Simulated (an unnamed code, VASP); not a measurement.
# Ti3H: VASP beside the unnamed code

The input INCAR:

```
SYSTEM = Ti3H
ALGO     = Normal         ! electronic algorithm
DIPOL    = 0.5 0.5 0.318
EDIFF    = 1E-6           ! SCF threshold, eV
ENCUT    = 520            ! plane-wave cutoff, eV
GGA      = PE             ! functional
IDIPOL   = 3            
ISIF     = 2              ! what is computed and relaxed
ISMEAR   = 0              ! smearing method
LASPH    = .TRUE.         ! aspherical terms in the spheres
LCHARG   = .FALSE.        ! write CHGCAR
LDIPOL   = .TRUE.       
LREAL    = .FALSE.        ! projectors in reciprocal space
LWAVE    = .FALSE.        ! write WAVECAR
NBANDS   = 47             ! bands
NELM     = 60             ! most SCF steps
PREC     = Accurate       ! precision mode
SIGMA    = 0.1            ! smearing width, eV
```

The input KPOINTS:

```
k-points
0
G
  6 6 1
  0 0 0
```

POSCAR

```
Ti3H
1.0
    4.6039800811      0.0000000000      0.0000000000
   -2.3019900405      3.9871637087      0.0000000000
    0.0000000000      0.0000000000     22.4969948581
Ti H
6 2
Direct
    0.6666666667      0.3333333333      0.1778015253
    0.3333333333      0.6666666667      0.2195752601
    0.0000000000      0.0000000000      0.2613489950
    0.6666666667      0.3333333333      0.2980583739
    0.3333333333      0.6666666667      0.3304600279
    0.0000000000      0.0000000000      0.3776946615
    0.2592832011      0.7407167989      0.4403696992
    0.4073834656      0.5926165344      0.4403696992
```

Input for the unnamed code:

```yaml
crystal:
  lattice:
    - [4.6039800811, 0.0, 0.0]
    - [-2.3019900405, 3.9871637087, 0.0]
    - [0.0, 0.0, 22.4969948581]
  atoms:
    - { symbol: Ti, position: [0.6666666667, 0.3333333333, 0.1778015253] }
    - { symbol: Ti, position: [0.3333333333, 0.6666666667, 0.2195752601] }
    - { symbol: Ti, position: [0.0, 0.0, 0.261348995] }
    - { symbol: Ti, position: [0.6666666667, 0.3333333333, 0.2980583739] }
    - { symbol: Ti, position: [0.3333333333, 0.6666666667, 0.3304600279] }
    - { symbol: Ti, position: [0.0, 0.0, 0.3776946615] }
    - { symbol: H, position: [0.2592832011, 0.7407167989, 0.4403696992] }
    - { symbol: H, position: [0.4073834656, 0.5926165344, 0.4403696992] }
basis:
  ecutwfc: 420
kpoints:
  mp_grid: { grid: [6, 6, 1] }
hamiltonian:
  xc: pbe
scf:
  occupations: { method: gaussian, width: 0.1 }
output:
  forces: true
  eigenvalues: true
efield:
  axis: 3
  dipole_correction: true
  ramp_width: 0.04
```

Alike in both runs: task single point; functional PBE; k mesh 6 × 6 × 1; occupations gaussian, width 0.1 eV; no spin polarisation.

|  | VASP | unnamed code |
| --- | --- | --- |
| version | VASP 6.6.1 | unnamed code |
| potentials or method | VASP PAW PBE potentials, release 64 (Ti_sv, H) | scalar-relativistic, plane waves, PAW |
| plane-wave cutoff (eV) | 520 | 420 |
| valence electrons in the cell | 74 | 74 |

|  | VASP | unnamed code | unnamed code less VASP |
| --- | --- | --- | --- |
| gap on the k mesh at the Fermi level (eV) | none | none | - |
| rms of the force components (eV/Å) | 0.628 | 0.628 | -0.0002 |

Atom by atom the forces differ by 0.006 eV/Å (rms over components). A gap of «none» marks a metal or a gap that the smearing closes. With one functional, cell and mesh, what is left measures potentials, basis and numerics.

Cost of the runs:

|  | VASP | unnamed code |
| --- | --- | --- |
| wall time | not given | 28 s |
| run on | 1 core | 1 thread |
| processor | Intel Xeon 6975P-C (Granite Rapids) | Arm Neoverse V1 |
| launch command | `mpirun -np 1 vasp_std > vasp.out` | `dft run input.yaml --threads 1 --pin off --max-ram 3072MiB --backend cpu --events-out ev --progress --plain --runs-dir out` |

Each run was timed once on a shared host, so it is rough. A time includes anything else that the run computed. The unnamed code was a development build.
